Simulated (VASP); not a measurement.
# Mg5Sn (P-6m2) in VASP: a series of runs, part 2 of 3

VASP 6.6.1. Earlier steps stand in the parts before.

## Step 3: Single point, PBEsol

INCAR

```
SYSTEM = Mg5Sn
PREC = Accurate
ENCUT = 600
EDIFF = 1E-6
ISMEAR = 1
SIGMA = 0.15
LREAL = .False.
LASPH = .True.
NELM = 120
ALGO = Normal
ISIF = 2
LWAVE = .False.
LCHARG = .False.
GGA = PS
NBANDS = 21
GGA_COMPAT = .False.
```

KPOINTS

```
regular mesh
0
Gamma
  4 4 1
  0 0 0
```

POSCAR

```
Mg5Sn
1.0
    3.2486280000      0.0000000000      0.0000000000
   -1.6243140000      2.8133943754      0.0000000000
    0.0000000000      0.0000000000     15.4885610000
Mg Sn
5 1
Direct
    0.0000000000      0.0000000000      0.1641300000
    0.0000000000      0.0000000000      0.8358700000
    0.6666666667      0.3333333333      0.3339080000
    0.6666666667      0.3333333333      0.6660920000
    0.0000000000      0.0000000000      0.5000000000
    0.6666666667      0.3333333333      0.0000000000
```

Potentials or basis: VASP PAW PBE potentials, release 64 (Mg, Sn_d).

Launch:

```console
cat potpaw_PBE.64/Mg/POTCAR potpaw_PBE.64/Sn_d/POTCAR > POTCAR
mpirun -np 1 vasp_std > vasp.out
```

OUTCAR:

```text
SYSTEM = Mg5Sn
   PREC = Accurate
   ENCUT = 600
   EDIFF = 1E-6
   ISMEAR = 1
   LREAL = .False.
   LASPH = .True.
   NELM = 120
   ISIF = 2
   GGA = PS

 ion  position               nearest neighbor table
   1  0.000  0.000  0.164-   6 3.16   6 3.16   6 3.16   3 3.23   3 3.23   3 3.23
   2  0.000  0.000  0.836-   6 3.16   6 3.16   6 3.16   4 3.23   4 3.23   4 3.23
   3  0.667  0.333  0.334-   5 3.18   5 3.18   5 3.18   1 3.23   1 3.23   1 3.23
   4  0.667  0.333  0.666-   5 3.18   5 3.18   5 3.18   2 3.23   2 3.23   2 3.23
   5  0.000  0.000  0.500-   3 3.18   4 3.18   3 3.18   4 3.18   3 3.18   4 3.18
   6  0.667  0.333  0.000-   1 3.16   2 3.16   1 3.16   2 3.16   1 3.16   2 3.16

  LATTYP: Found a hexagonal cell.
 ALAT       =     3.2486280000
 C/A-ratio  =     4.7677237899

  Lattice vectors:

 A1 = (   3.2486280000,   0.0000000000,   0.0000000000)
 A2 = (  -1.6243140000,   2.8133943754,   0.0000000000)
 A3 = (   0.0000000000,   0.0000000000,  15.4885610000)

Analysis of symmetry for initial positions (statically):
=====================================================================
 Subroutine PRICEL returns:
 Original cell was already a primitive cell.

 Routine SETGRP: Setting up the symmetry group for a
 hexagonal supercell.

 Subroutine GETGRP returns: Found 12 space group operations
 (whereof 12 operations were pure point group operations)
 out of a pool of 24 trial point group operations.

The static configuration has the point symmetry D_3h.

Analysis of symmetry for dynamics (positions and initial velocities):
=====================================================================
 Subroutine PRICEL returns:
 Original cell was already a primitive cell.

 Routine SETGRP: Setting up the symmetry group for a
 hexagonal supercell.

 Subroutine GETGRP returns: Found 12 space group operations
 (whereof 12 operations were pure point group operations)
 out of a pool of 24 trial point group operations.

The dynamic configuration has the point symmetry D_3h.

 Subroutine INISYM returns: Found 12 space group operations
 (whereof 12 operations are pure point group operations),
 and found     1 'primitive' translations

----------------------------------------------------------------------------------------

                                     Primitive cell

  volume of cell :     141.5604

  direct lattice vectors                    reciprocal lattice vectors
     3.248628000  0.000000000  0.000000000     0.307822256  0.177721262  0.000000000
    -1.624314000  2.813394375  0.000000000     0.000000000  0.355442525  0.000000000
     0.000000000  0.000000000 15.488561000     0.000000000  0.000000000  0.064563777

  length of vectors
     3.248628000  3.248628000 15.488561000     0.355442525  0.355442525  0.064563777

  position of ions in fractional coordinates (direct lattice)
     0.000000000  0.000000000  0.164130000
     0.000000000  0.000000000  0.835870000
     0.666666667  0.333333333  0.333908000
     0.666666667  0.333333333  0.666092000
     0.000000000  0.000000000  0.500000000
     0.666666667  0.333333333  0.000000000

  ion indices of the primitive-cell ions
   primitive index   ion index
                 1           1
                 2           2
                 3           3
                 4           4
                 5           5
                 6           6

----------------------------------------------------------------------------------------

 KPOINTS: regular mesh

Automatic generation of k-mesh.
 Grid dimensions read from file:
 generate k-points for:    4    4    1

 Generating k-lattice:

  Cartesian coordinates                     Fractional coordinates (reciprocal lattice)
     0.076955564  0.044430316  0.000000000     0.250000000  0.000000000  0.000000000
     0.000000000  0.088860631  0.000000000     0.000000000  0.250000000  0.000000000
     0.000000000  0.000000000  0.064563777     0.000000000  0.000000000  1.000000000

  Length of vectors
     0.088860631  0.088860631  0.064563777

  Shift w.r.t. Gamma in fractional coordinates (k-lattice)
     0.000000000  0.000000000  0.000000000

 Subroutine IBZKPT returns following result:
 ===========================================

 Found      4 irreducible k-points:

 Following reciprocal coordinates:
            Coordinates               Weight
  0.000000  0.000000  0.000000      1.000000
  0.250000  0.000000  0.000000      6.000000
  0.500000  0.000000  0.000000      3.000000
  0.250000  0.250000  0.000000      6.000000
   k-points           NKPTS =      4   k-points in BZ     NKDIM =      4   number of bands    NBANDS=     21
   number of dos      NEDOS =    301   number of ions     NIONS =      6
   total plane-waves  NPLWV =  98784
   dimension x,y,z NGX =    28 NGY =   28 NGZ =  126
   dimension x,y,z NGXF=    56 NGYF=   56 NGZF=  252
   ions per type =               5   1
   NGX,Y,Z   is equivalent  to a cutoff of  14.33, 14.33, 13.52 a.u.
   NGXF,Y,Z  is equivalent  to a cutoff of  28.66, 28.66, 27.05 a.u.
 SYSTEM =  Mg5Sn
   PREC   = accura    normal or accurate (medium, high low for compatibility)
   ISTART =      0    job   : 0-new  1-cont  2-samecut
   ICHARG =      2    charge: 1-file 2-atom 10-const
   ISPIN  =      1    spin polarized calculation?
   LNONCOLLINEAR =      F non collinear calculations
   LSORBIT =      F    spin-orbit coupling
   LASPH  =      T    aspherical Exc in radial PAW
   ENCUT  =  600.0 eV  44.10 Ry    6.64 a.u.   6.49  6.49 30.93*2*pi/ulx,y,z
   NELM   =    120;   NELMIN=  2; NELMDL= -5     # of ELM steps
   EDIFF  = 0.1E-05   stopping-criterion for ELM
   LREAL  =      F    real-space projection
[... 7 lines left out ...]
   TEBEG  =    0.0;   TEEND  =   0.0 temperature during run
   PSTRESS=    0.0 pullay stress
   NELECT =      24.0000    total number of electrons
   NUPDOWN=      -1.0000    fix difference up-down
   EMIN   =  10.00;   EMAX   =-10.00  energy-range for DOS
   EFERMI =   0.00;   METHOD = LEGACY
   ISMEAR =     1;   SIGMA  =   0.15  broadening in eV -4-tet -1-fermi 0-gaus
   EFERMI_NEDOS =   21; number of points for ismear=-14 and -15
   IALGO  =     38    algorithm
   IMIX   =      4    mixing-type and parameters
     AMIX     =   0.40;   BMIX     =  1.00
     AMIX_MAG =   1.60;   BMIX_MAG =  1.00
  volume/ion in A,a.u.               =      23.59       159.22
  Fermi-wavevector in a.u.,A,eV,Ry     =   0.906076  1.712236 11.170029  0.820974
  Thomas-Fermi vector in A             =   2.029721
   LORBIT       =      0    0 simple, 1 ext, 2 COOP (PROOUT), +10 PAW based schemes
   GGA     = PS    functional components
   LHFCALC =     F    Hartree Fock is set to
   AEXX    =    0.0000 exact exchange contribution
   IVDW    =     0    specifies the selected vdW correction
   LEPSILON=     F    determine dielectric tensor
   LRPA    =     F    only Hartree local field effects (RPA)
 non-spin polarized calculation
 Methfessel and Paxton  Order N= 1 SIGMA  =   0.15
  energy-cutoff  :      600.00
  volume of cell :      141.56
 maximum number of plane-waves:      4777
 NGX is ok and might be reduce to    28

 number of electron      23.9999999 magnetization

 Free energy of the ion-electron system (eV)
  ---------------------------------------------------
  ext. energy  EPLUGINS =         0.00000000
  ---------------------------------------------------
  free energy    TOTEN  =       -13.15785623 eV

  energy without entropy =      -13.13869622  energy(sigma->0) =      -13.15146956

 E-fermi :   3.3081     XC(G=0):  -8.9059

 val. band max:        3.2813867168   @ k =   0.5000   0.0000   0.0000
 cond. band min:       3.6738589432   @ k =   0.5000   0.0000   0.0000
 fundamental gap:      0.3924722264
 Fermi energy:         3.3080766166

 k-point     1 :       0.0000    0.0000    0.0000
  band No.  band energies     occupation
      1     -17.5949      2.00000
      2     -17.5949      2.00000
      3     -17.5936      2.00000
      4     -17.4617      2.00000
      5     -17.4617      2.00000
      6      -6.6268      2.00000
[... 70 lines left out ...]
      5     -17.4201      2.00000
      6      -3.0077      2.00000
[... 13 lines left out ...]
     20       6.9061      0.00000
     21       7.1672      0.00000

------------------------ aborting loop because EDIFF is reached ----------------------------------------

  FORCE on cell =-STRESS in cart. coord.  units (eV):
  Direction    XX          YY          ZZ          XY          YZ          ZX
  --------------------------------------------------------------------------------------
  -------------------------------------------------------------------------------------
  Total       -2.3736630     -2.3736630      2.6759634      0.0000000      0.0000000      0.0000000
  in kB      -26.8650696    -26.8650696     30.2864999      0.0000000      0.0000000      0.0000000
  external PRESSURE =      -7.8145464 kB  Pullay stress =       0.0000000 kB

 VOLUME and BASIS-vectors are now :
 -----------------------------------------------------------------------------
  energy-cutoff  :      600.00
  volume of cell :      141.56
      direct lattice vectors                 reciprocal lattice vectors
     3.248628000  0.000000000  0.000000000     0.307822256  0.177721262  0.000000000
    -1.624314000  2.813394375  0.000000000     0.000000000  0.355442525  0.000000000
     0.000000000  0.000000000 15.488561000     0.000000000  0.000000000  0.064563777

 POSITION                                       TOTAL-FORCE (eV/Angst)
 -----------------------------------------------------------------------------------
      0.00000      0.00000      2.54214         0.000000     -0.000000      0.052053
      0.00000      0.00000     12.94642         0.000000     -0.000000     -0.052053
      1.62431      0.93780      5.17175         0.000000      0.000000     -0.221715
      1.62431      0.93780     10.31681         0.000000      0.000000      0.221715
      0.00000      0.00000      7.74428         0.000000     -0.000000      0.000000
      1.62431      0.93780      0.00000        -0.000000     -0.000000      0.000000
 -----------------------------------------------------------------------------------
    total drift:                               -0.000000      0.000000      0.000000

  FREE ENERGIE OF THE ION-ELECTRON SYSTEM (eV)
  ---------------------------------------------------
  free  energy   TOTEN  =       -13.1578562255 eV

  energy  without entropy=      -13.1386962158  energy(sigma->0) =      -13.15146956
```

It took 87 s on 1 thread of Intel Xeon 8259CL, shared host; peak memory 0.3 GiB.

What came out:

```
Free energy   : -13.1579 eV
Pressure      : -0.8 GPa
Largest force : 0.222 eV/Å
```

Forces on the atoms (eV/Å):
```
Mg   0.000  0.000  0.052
Mg   0.000  0.000 -0.052
Mg   0.000  0.000 -0.222
Mg   0.000  0.000  0.222
Mg   0.000  0.000  0.000
Sn   0.000  0.000  0.000
```

Caveat: the k points lie up to 0.56 Å⁻¹ apart; the PAW data sets were made with another functional, which shifts forces and pressure a little; spin-orbit coupling is left out, which moves the levels of the heavy elements.

## Step 4: Single point, PBEsol

INCAR

```
SYSTEM = Mg5Sn
  PREC = Accurate
  ENCUT = 600
  EDIFF = 1E-6
  ISMEAR = 1
  SIGMA = 0.15
  LREAL = .False.
  LASPH = .True.
  NELM = 120
  ALGO = Normal
  ISIF = 2
  LWAVE = .False.
  LCHARG = .False.
  GGA = PS
  NBANDS = 21
  GGA_COMPAT = .False.
```

KPOINTS

```
Automatic mesh
0
Gamma
  5 5 1
  0 0 0
```

POSCAR is that of step 3.

Launch:

```console
cat potpaw_PBE.64/Mg/POTCAR potpaw_PBE.64/Sn_d/POTCAR > POTCAR
mpirun -np 1 vasp_std > vasp.out
```

It took 75 s on 1 thread of Intel Xeon 8259CL, shared host; peak memory 0.3 GiB.

The run converged. Its results:

```yaml
Free_energy: -12.6503 eV
Pressure: -0.2 GPa
Largest_force: 0.030 eV/Å
```

Forces in eV/Å, atoms in the order of the input:
```
Mg   0.000  0.000 -0.030
Mg   0.000  0.000  0.030
Mg   0.000  0.000 -0.006
Mg   0.000  0.000  0.006
Mg   0.000  0.000  0.000
Sn   0.000  0.000  0.000
```

Stress tensor (GPa, compression positive):
```
 0.55  0.00  0.00
 0.00  0.55  0.00
 0.00  0.00 -1.82
```

Levels at points of the mesh, in eV from the Fermi level:
```
           k point  band 8  band 9  band 10  band 11  band 12  band 13  band 14  band 15  band 16  band 17
(0.00, 0.00, 0.00)   -6.50   -4.96    -4.90    -2.20    -1.63     2.10     2.46     7.22     7.56     7.56
```

Caveat: the k points lie up to 0.45 Å⁻¹ apart; the PAW data sets were made with another functional, which shifts forces and pressure a little; spin-orbit coupling is left out, which moves the levels of the heavy elements.

(Continued in part 3 of 3.)
